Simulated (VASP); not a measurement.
# Ti16Si32B (a cell with a defect) in VASP: notebook

The runs below take Ti16Si32B (a cell with a defect) through single point, with PBE.

All numbers are computed with VASP 6.6.1; they aren't measurements. Logs are shortened: lines on timing, memory, paths and dates and some standing lists are left out, and cuts for length are marked.

## 1. The cell of the first run

The cell holds a defect, 49 atoms: a = 9.568 Å, b = 9.568 Å, c = 9.814 Å, α = 104.25°, β = 104.25°, γ = 119.67°.

## 2. Single point, PBE

Input file INCAR:

```
PREC = Accurate
ENCUT = 520
EDIFF = 1E-7
ISMEAR = 1
SIGMA = 0.1
LREAL = Auto
LASPH = T
NELM = 60
ALGO = Normal
ISIF = 2
LWAVE = F
LCHARG = T
GGA = PE
LELF = T
LVHAR = T
NBANDS = 192
LUSENCCL = F
```

Input file KPOINTS:

```
regular mesh
0
Gamma
  2 2 2
```

Input file POSCAR:

```
Ti16Si32B
1.0
    4.8081252100      8.2721766700      0.0000000000
    4.8081252100     -8.2721766700      0.0000000000
   -4.8081252100      0.0000000000     -8.5559772500
Ti Si B
16 32 1
Direct
    0.2525265496      0.2530969189     -0.0030370393
    0.3771792521      0.1273756428      0.2498777465
    0.2495357782      0.2591104754      0.4972331238
    0.3765947439      0.1288088483      0.7506444477
    0.2521239622      0.7543701522      0.0008273260
    0.3723058965      0.6237732960      0.2537646674
    0.2502965875      0.7450445125      0.4972079094
    0.3789180962      0.6311398018      0.7552615810
    0.7469961560      0.2508625955     -0.0030488775
    0.8840096489      0.1370357620      0.2537070936
    0.7489682992      0.2529722143      0.5003584252
    0.8755070928      0.1277311832      0.7484233546
    0.7512596589      0.7534722525      0.0007586521
    0.8752846222      0.6295152430      0.2498735089
    0.7539410406      0.7543322787      0.5003074736
    0.8758233421      0.6280851116      0.7491539198
    0.4191608480      0.0847566052     -0.0005902232
    0.0844340767      0.4162059856     -0.0002515360
    0.0315596808      0.4682909737      0.2308339234
    0.2017515902      0.2695757294      0.2308381100
    0.4172779748      0.0847750851      0.5002925177
    0.0649913590      0.4191963597      0.5211803160
    0.0384171163      0.4589462774      0.7608536358
    0.2067657786      0.2979157312      0.7485820416
    0.4179396129      0.5856913958      0.0024340120
    0.0837481459      0.9197969694     -0.0009494371
    0.0423426542      0.9584002940      0.2501110239
    0.2103676911      0.7987296431      0.2501111644
    0.4586487974      0.6085916382      0.5210593869
    0.0855289755      0.9224753098      0.5002843727
    0.0468036705      0.9612436389      0.7503353482
    0.2094799103      0.7951272066      0.7497407969
    0.9178892138      0.0905579045     -0.0002888285
    0.5828686750      0.4216102617     -0.0005930227
    0.5446447113      0.4603368880      0.2487605764
    0.7067092164      0.2954469936      0.2488337230
    0.9184357916      0.0830532290      0.4995032162
    0.5821183884      0.4205555760      0.4986297749
    0.5428826213      0.4615823878      0.7497012394
    0.7060661795      0.2961331209      0.7503010066
    0.9179921380      0.5862882661     -0.0009225511
    0.5870187206      0.9237085554      0.0024784668
    0.5453840901      0.9595529063      0.2502157571
    0.7073883421      0.7976449542      0.2501485087
    0.9190574219      0.5851389475      0.4987116007
    0.5836555928      0.9234360259      0.4995549262
    0.5443548878      0.9576546069      0.7485874319
    0.7248852512      0.8089004797      0.7607405763
    0.1936890347      0.4460117385      0.3849703295
```

Potentials or basis: VASP PAW PBE potentials, release 64 (Ti_sv, Si, B).

Started as:

```bash
$ cat potpaw_PBE.64/Ti_sv/POTCAR potpaw_PBE.64/Si/POTCAR potpaw_PBE.64/B/POTCAR > POTCAR
$ mpirun -np 1 vasp_std > vasp.out
```

OUTCAR:

```text
PREC = Accurate
   ENCUT = 520
   EDIFF = 1E-7
   ISMEAR = 1
   LREAL = Auto
   LASPH = T
   NELM = 60
   ISIF = 2
   GGA = PE

 ion  position               nearest neighbor table
   1  0.253  0.253  0.997-  20 2.44  31 2.53  24 2.55  35 2.56  34 2.74  18 2.74  25 2.74  17 2.77
                            26 2.78  33 2.79
   2  0.377  0.127  0.250-  38 2.55  17 2.55  21 2.56  26 2.56  20 2.63  28 2.73  36 2.74  35 2.77
                            43 2.78  27 2.78
   3  0.250  0.259  0.497-  49 2.51  24 2.57  39 2.57  20 2.58  27 2.58  38 2.76  37 2.76  30 2.81
                            29 2.83  21 2.83  22 2.87
   4  0.377  0.129  0.751-  21 2.55  30 2.55  34 2.55  17 2.55  31 2.74  40 2.74  32 2.77  39 2.77
                            47 2.80  24 2.80
   5  0.252  0.754  0.001-  23 2.52  28 2.54  43 2.55  32 2.55  17 2.75  26 2.76  25 2.77  41 2.77
                            42 2.78  18 2.81
   6  0.372  0.624  0.254-  18 2.55  46 2.57  25 2.58  29 2.61  19 2.75  35 2.78  28 2.79  44 2.80
                            43 2.81  20 2.86
   7  0.250  0.745  0.497-  49 2.51  47 2.57  32 2.57  19 2.58  28 2.58  45 2.76  46 2.76  21 2.81
                            22 2.83  30 2.83  29 2.87
   8  0.379  0.631  0.755-  42 2.54  25 2.54  22 2.59  29 2.59  47 2.74  24 2.74  32 2.76  39 2.76
                            48 2.85  23 2.85
   9  0.747  0.251  0.997-  19 2.44  40 2.53  47 2.55  36 2.56  17 2.74  33 2.74  42 2.74  34 2.77
[... 64 lines left out ...]
                            18 2.78  34 2.79  19 2.98  23 3.10
  42  0.587  0.924  0.002-  43 2.53   8 2.54  47 2.55  10 2.58  17 2.72   9 2.74  33 2.76  13 2.77
                             5 2.78  25 2.81
  43  0.545  0.960  0.250-  46 2.52  42 2.53   5 2.55  11 2.56  44 2.68   2 2.78  28 2.79  36 2.80
                            10 2.80   6 2.81
  44  0.707  0.798  0.250-  37 2.52  25 2.53  13 2.55  15 2.56  43 2.68  14 2.78  27 2.79  35 2.80
                             6 2.80  10 2.81
  45  0.919  0.585  0.499-  36 2.54  32 2.55  14 2.55  16 2.56  22 2.60   7 2.76  15 2.77  11 2.77
                            30 2.80  38 2.80
  46  0.584  0.923  0.500-  43 2.52  47 2.53  12 2.54   6 2.57  21 2.71  29 2.72  11 2.74   7 2.76
                            37 2.78  15 2.81
  47  0.544  0.958  0.749-  46 2.53   9 2.55  42 2.55   7 2.57  48 2.73   8 2.74  12 2.75  32 2.79
                             4 2.80  40 2.81  29 3.09
  48  0.725  0.809  0.761-  29 2.39  33 2.45  13 2.52  15 2.59  12 2.70  31 2.72  47 2.73  16 2.75
                            39 2.84   8 2.85  26 3.10
  49  0.194  0.446  0.385-  22 2.01  29 2.01  19 2.02  20 2.02   7 2.51   3 2.51

  LATTYP: Found a face centered orthorhombic cell.
 ALAT       =     9.6162504200
 B/A-ratio  =     1.7204578310
 C/A-ratio  =     1.7794830368

  Lattice vectors:

 A1 = (   0.0000000000,  -8.2721766700,  -8.5559772500)
 A2 = (   4.8081252100,   0.0000000000,  -8.5559772500)
 A3 = (   4.8081252100,  -8.2721766700,   0.0000000000)
[... 216 lines left out ...]
   NUPDOWN=      -1.0000    fix difference up-down
   EMIN   =  10.00;   EMAX   =-10.00  energy-range for DOS
   EFERMI =   0.00;   METHOD = LEGACY
   ISMEAR =     1;   SIGMA  =   0.10  broadening in eV -4-tet -1-fermi 0-gaus
   EFERMI_NEDOS =   21; number of points for ismear=-14 and -15
   IALGO  =     38    algorithm
   IMIX   =      4    mixing-type and parameters
     AMIX     =   0.40;   BMIX     =  1.00
     AMIX_MAG =   1.60;   BMIX_MAG =  1.00
  volume/ion in A,a.u.               =      13.89        93.73
  Fermi-wavevector in a.u.,A,eV,Ry     =   1.276960  2.413104 22.186023  1.630627
  Thomas-Fermi vector in A             =   2.409587
   LORBIT       =      0    0 simple, 1 ext, 2 COOP (PROOUT), +10 PAW based schemes
   GGA     = PE    functional components
   LHFCALC =     F    Hartree Fock is set to
   AEXX    =    0.0000 exact exchange contribution
   IVDW    =     0    specifies the selected vdW correction
   LEPSILON=     F    determine dielectric tensor
   LRPA    =     F    only Hartree local field effects (RPA)
 non-spin polarized calculation
 Methfessel and Paxton  Order N= 1 SIGMA  =   0.10
  energy-cutoff  :      520.00
  volume of cell :      680.61
 maximum number of plane-waves:     18342
 NGX is ok and might be reduce to    72

 number of electron     323.0000000 magnetization

 Free energy of the ion-electron system (eV)
  ---------------------------------------------------
  ext. energy  EPLUGINS =         0.00000000
  ---------------------------------------------------
  free energy    TOTEN  =      -331.74470369 eV

  energy without entropy =     -331.76358061  energy(sigma->0) =     -331.75099599

 E-fermi :  10.3596     XC(G=0): -11.7190

 val. band max:       10.2885737138   @ k =   0.0000   0.0000   0.0000
 cond. band min:      10.3703614970   @ k =   0.0000   0.5000   0.0000
 fundamental gap:      0.0817877832
 Fermi energy:        10.3595958752

 k-point     1 :       0.0000    0.0000    0.0000
  band No.  band energies     occupation
      1     -46.2509      2.00000
      2     -46.2506      2.00000
      3     -46.2414      2.00000
      4     -46.2411      2.00000
      5     -46.1472      2.00000
      6     -46.1089      2.00000
[... 1397 lines left out ...]
    172      11.2285     -0.00000
    173      11.4215     -0.00000
 [bands above 173 left out]

------------------------ aborting loop because EDIFF is reached ----------------------------------------

  FORCE on cell =-STRESS in cart. coord.  units (eV):
  Direction    XX          YY          ZZ          XY          YZ          ZX
  --------------------------------------------------------------------------------------
  -------------------------------------------------------------------------------------
  Total        3.4483668      0.8473957      8.1361375      1.9410829      0.0096442      0.0124308
  in kB        8.1176224      1.9948104     19.1528619      4.5694032      0.0227030      0.0292626
  external PRESSURE =       9.7550983 kB  Pullay stress =       0.0000000 kB

 VOLUME and BASIS-vectors are now :
 -----------------------------------------------------------------------------
  energy-cutoff  :      520.00
  volume of cell :      680.61
      direct lattice vectors                 reciprocal lattice vectors
     4.808125210  8.272176670  0.000000000     0.103990636  0.060443583 -0.058438678
     4.808125210 -8.272176670  0.000000000     0.103990636 -0.060443583 -0.058438678
    -4.808125210  0.000000000 -8.555977250     0.000000000  0.000000000 -0.116877356

 POSITION                                       TOTAL-FORCE (eV/Angst)
 -----------------------------------------------------------------------------------
     -2.36242     -0.00472     -8.52999         0.001613      0.000900      0.002972
      1.22452      2.06642     -2.13795         0.000655      0.000902      0.001122
      0.05488     -0.07920     -4.25432         0.001456     -0.001498     -0.004651
     -1.17915      2.04973     -6.42250         0.001631     -0.001778      0.008262
      4.83537     -4.15467     -0.00708        -0.005101     -0.002396      0.005980
      3.56914     -2.08018     -2.17120        -0.003947      0.015430      0.002722
[... 41 lines left out ...]
      3.71690     -0.69499     -6.50888         0.000506     -0.001687      0.001232
      1.22478     -2.08726     -3.29380         0.001198      0.005599     -0.000494
 -----------------------------------------------------------------------------------
    total drift:                                0.001338     -0.034142     -0.014248

  FREE ENERGIE OF THE ION-ELECTRON SYSTEM (eV)
  ---------------------------------------------------
  free  energy   TOTEN  =      -331.7447036870 eV

  energy  without entropy=     -331.7635806084  energy(sigma->0) =     -331.75099599
```

It took 6.8 min on 1 × NVIDIA H100 80GB with 1 thread of AMD EPYC 7R13 (Zen 3), shared host; peak memory 2 GiB.

Results:

```
Free energy            : -331.7447 eV
Pressure               : 1.0 GPa
Largest force          : 0.016 eV/Å
Band gap on the k mesh : zero (an odd number of electrons rules out a gap without spin polarisation)
```

Forces on the atoms (eV/Å):
```
Ti   0.002  0.001  0.003
Ti   0.001  0.001  0.001
Ti   0.001 -0.001 -0.005
Ti   0.002 -0.002  0.008
Ti  -0.005 -0.002  0.006
Ti  -0.004  0.015  0.003
Ti  -0.003 -0.009 -0.004
Ti   0.009  0.006 -0.004
Ti  -0.009  0.004 -0.002
Ti  -0.009  0.003 -0.003
Ti  -0.002 -0.007 -0.003
Ti   0.000 -0.005 -0.004
Ti  -0.001 -0.004 -0.002
Ti   0.006 -0.011 -0.005
Ti   0.003  0.000 -0.007
Ti   0.005 -0.004 -0.003
Si   0.000 -0.001  0.000
Si  -0.003 -0.001  0.000
Si   0.005  0.011 -0.001
Si  -0.002 -0.002 -0.004
Si  -0.001  0.002  0.002
Si   0.008 -0.001  0.005
Si  -0.001  0.002  0.005
Si  -0.001  0.003  0.003
Si   0.002  0.001 -0.003
Si  -0.001 -0.002  0.000
Si   0.001 -0.003  0.001
Si  -0.001  0.003 -0.002
Si  -0.003 -0.006  0.004
Si   0.004  0.000 -0.001
Si   0.001  0.003  0.004
Si   0.000 -0.004  0.003
Si   0.001  0.002  0.000
Si   0.003 -0.005 -0.001
Si  -0.001 -0.003  0.000
Si   0.003  0.003  0.002
Si   0.001  0.003  0.000
Si  -0.002  0.001  0.001
Si  -0.004  0.000 -0.002
Si  -0.004  0.001  0.000
Si  -0.002 -0.002  0.001
Si   0.000 -0.001 -0.001
Si   0.001  0.004 -0.002
Si  -0.003 -0.002 -0.003
Si   0.003  0.008  0.005
Si  -0.002 -0.002  0.000
Si   0.003  0.001  0.004
Si   0.001 -0.002  0.001
B    0.001  0.006  0.000
```

Levels at points of the mesh, in eV from the Fermi level:
```
           k point  band 157  band 158  band 159  band 160  band 161  band 162  band 163  band 164  band 165  band 166
(0.00, 0.00, 0.00)     -0.27     -0.18     -0.15     -0.11     -0.07      0.15      0.52      0.56      0.59      0.70
(0.50, 0.00, 0.00)     -0.71     -0.66     -0.52     -0.46     -0.13      0.06      0.11      0.15      0.33      0.36
(0.00, 0.50, 0.50)     -0.69     -0.63     -0.51     -0.49     -0.12      0.01      0.10      0.16      0.32      0.39
(0.00, 0.50, 0.00)     -0.69     -0.63     -0.51     -0.49     -0.12      0.01      0.10      0.16      0.32      0.39
(0.50, 0.00, 0.50)     -0.71     -0.66     -0.52     -0.46     -0.13      0.06      0.11      0.15      0.33      0.36
(0.50, 0.50, 0.00)     -0.72     -0.71     -0.38     -0.33     -0.32     -0.31      0.26      0.47      0.51      0.52
(0.00, 0.00, 0.50)     -0.86     -0.84     -0.30     -0.25     -0.18     -0.18      0.35      0.41      0.43      0.47
(0.50, 0.50, 0.50)     -0.56     -0.55     -0.34     -0.31     -0.13     -0.12      0.21      0.21      0.28      0.31
```

Caveat: the k points lie up to 0.42 Å⁻¹ apart, too coarse for converged energies and pressures of a metal; an odd number of electrons without spin polarisation forces a metal; a magnetic or distorted state may lie lower.

## 3. Single point, PBE

Input file INCAR:

```
  ALGO = Normal
  EDIFF = 1E-7
  ENCUT = 520
  GGA = PE
  ISIF = 2
  ISMEAR = 1
  LASPH = T
  LCHARG = F
  LREAL = Auto
  LUSENCCL = F
  LWAVE = F
  NBANDS = 192
  NELM = 80
  PREC = Accurate
  SIGMA = 0.1
```

Input file KPOINTS:

```
k-points
0
Gamma
  2 2 2
```

Input file POSCAR:

```
Ti16Si32B
1.0
    4.8081252100      8.2721766700      0.0000000000
    4.8081252100     -8.2721766700      0.0000000000
   -4.8081252100      0.0000000000     -8.5559772500
Ti Si B
16 32 1
Direct
    0.2484604236      0.2467543304      0.0008387663
    0.3755445558      0.1163696248      0.2543019933
    0.2479185539      0.2482386176      0.5016186010
    0.3725658673      0.1225342353      0.7545701723
    0.2460478643      0.7443147026     -0.0040048184
    0.3748260291      0.6306462371      0.2543193304
    0.2528420378      0.7519189504      0.4977245880
    0.3729657248      0.6212358151      0.7507075713
    0.7496094822      0.2479124446      0.0031590187
    0.8760707500      0.1226045183      0.2511693241
    0.7409921814      0.2384864916      0.4977549799
    0.8781082499      0.1247090810      0.7545853535
    0.7492394829      0.7475018415      0.0023641190
    0.8711747119      0.6212669082      0.2511607168
    0.7498020778      0.7460543580      0.5016292471
    0.8738164144      0.6221363065      0.7507193726
    0.4182678041      0.0776271766      0.0029163990
    0.0807373791      0.4179672389      0.0029102104
    0.0414666408      0.4522814989      0.2519556751
    0.2078048247      0.2908476981      0.2512208189
    0.4232908670      0.1060132300      0.5207365309
    0.0797193341      0.4160247149      0.5012454892
    0.0379705447      0.4517767391      0.7489174247
    0.2059056470      0.2908263682      0.7520738972
    0.4156304475      0.5804291317      0.0017679371
    0.0821931807      0.9140035477      0.0017648153
    0.0429758071      0.9550377521      0.2528535076
    0.1667263245      0.7672473643      0.2304667244
    0.4146987812      0.5769258859      0.5013833488
    0.0804181584      0.9152184560      0.5027045925
    0.0422003218      0.9539495727      0.7520772856
    0.2071186721      0.7898316679      0.7489613991
    0.9190150364      0.0794792792      0.0012502844
    0.5783191339      0.4143974195      0.0011957543
    0.5395195307      0.4530760952      0.2512246256
    0.7065513936      0.2924586980      0.2519797225
    0.9183270385      0.0801248708      0.5026583066
    0.5827329333      0.4171394326      0.5013794864
    0.5413453525      0.4558072070      0.7524371585
    0.7071827748      0.2850310928      0.7518189325
    0.9002240494      0.5666936063     -0.0092573024
    0.5866244169      0.9166682477     -0.0092749045
    0.5598073161      0.9561105087      0.2304173771
    0.7059613297      0.7904653329      0.2528196492
    0.9176494680      0.5779242780      0.5012911006
    0.5935634369      0.9073519519      0.5207716651
    0.5407105289      0.9594220061      0.7518311746
    0.7071307983      0.7892946350      0.7524359180
    0.4315140851      0.9297512465      0.3668496924
```

Potentials or basis: VASP PAW PBE potentials, release 64 (Ti_sv, Si, B).

Started as:

```bash
$ cat potpaw_PBE.64/Ti_sv/POTCAR potpaw_PBE.64/Si/POTCAR potpaw_PBE.64/B/POTCAR > POTCAR
$ mpirun -np 1 vasp_std > vasp.out
```

It took 5.5 min on 1 × NVIDIA H100 80GB with 1 thread of AMD EPYC 7R13 (Zen 3), shared host; peak memory 2 GiB.

Results (log left out):

```yaml
Free_energy: -331.7443 eV
Pressure: 1.0 GPa
Largest_force: 0.016 eV/Å
Band_gap_on_the_k_mesh: zero (an odd number of electrons rules out a gap without spin polarisation)
```

Forces in eV/Å, atoms in the order of the input:
```
Ti   0.002  0.004  0.001
Ti   0.010 -0.007  0.006
Ti  -0.005 -0.002 -0.004
Ti   0.000 -0.001 -0.001
Ti  -0.004 -0.004  0.000
Ti  -0.001  0.014  0.007
Ti  -0.009 -0.002 -0.004
Ti   0.000  0.002  0.003
Ti   0.003 -0.002  0.008
Ti   0.001  0.005  0.012
Ti   0.006  0.005 -0.003
Ti   0.006 -0.002  0.002
Ti   0.000 -0.001  0.002
Ti  -0.003 -0.003  0.006
Ti   0.006 -0.001  0.011
Ti  -0.001  0.009  0.008
Si   0.000 -0.001 -0.001
Si  -0.002  0.000 -0.003
Si  -0.002  0.003 -0.001
Si   0.000 -0.001 -0.004
Si   0.006 -0.003  0.000
Si  -0.001 -0.005 -0.002
Si  -0.001  0.000 -0.003
Si   0.001  0.002 -0.002
Si  -0.002  0.000 -0.003
Si   0.004  0.000 -0.001
Si  -0.001 -0.002 -0.003
Si  -0.012  0.000  0.007
Si   0.000  0.000  0.000
Si   0.002  0.000 -0.004
Si   0.000  0.003 -0.002
Si  -0.001 -0.003  0.001
Si   0.001  0.001  0.001
Si  -0.002 -0.003 -0.004
Si  -0.002  0.000 -0.001
Si   0.001  0.000 -0.003
Si  -0.003 -0.001 -0.004
Si  -0.002  0.001 -0.003
Si   0.001  0.001 -0.003
Si   0.000 -0.002 -0.001
Si   0.003  0.001 -0.006
Si  -0.002 -0.003 -0.005
Si   0.009  0.006  0.009
Si  -0.002 -0.004 -0.005
Si   0.002  0.003  0.001
Si  -0.004 -0.003  0.001
Si   0.000  0.000 -0.002
Si   0.001  0.001 -0.003
B   -0.003 -0.002 -0.004
```

Stress tensor (GPa, compression positive):
```
0.79 0.45 0.00
0.45 0.20 0.00
0.00 0.00 1.93
```

Levels at points of the mesh, in eV from the Fermi level:
```csv
k point,band 158,band 159,band 160,band 161,band 162,band 163,band 164,band 165
"(0.00, 0.00, 0.00)",-0.18,-0.15,-0.11,-0.07,0.15,0.52,0.56,0.59
"(0.50, 0.00, 0.00)",-0.65,-0.52,-0.46,-0.13,0.06,0.11,0.15,0.33
"(0.00, 0.50, 0.50)",-0.63,-0.51,-0.49,-0.12,0.01,0.11,0.16,0.32
"(0.00, 0.50, 0.00)",-0.63,-0.51,-0.49,-0.12,0.01,0.11,0.16,0.32
"(0.50, 0.00, 0.50)",-0.65,-0.52,-0.46,-0.13,0.06,0.11,0.15,0.33
"(0.50, 0.50, 0.00)",-0.71,-0.38,-0.33,-0.31,-0.31,0.26,0.47,0.51
"(0.00, 0.00, 0.50)",-0.84,-0.30,-0.24,-0.18,-0.18,0.35,0.41,0.43
"(0.50, 0.50, 0.50)",-0.55,-0.34,-0.31,-0.13,-0.12,0.21,0.21,0.28
```

Caveat: the k points lie up to 0.42 Å⁻¹ apart, too coarse for converged energies and pressures of a metal; an odd number of electrons without spin polarisation forces a metal; a magnetic or distorted state may lie lower.

The gap in the log of VASP goes by the Fermi energy; the results here count the filled bands.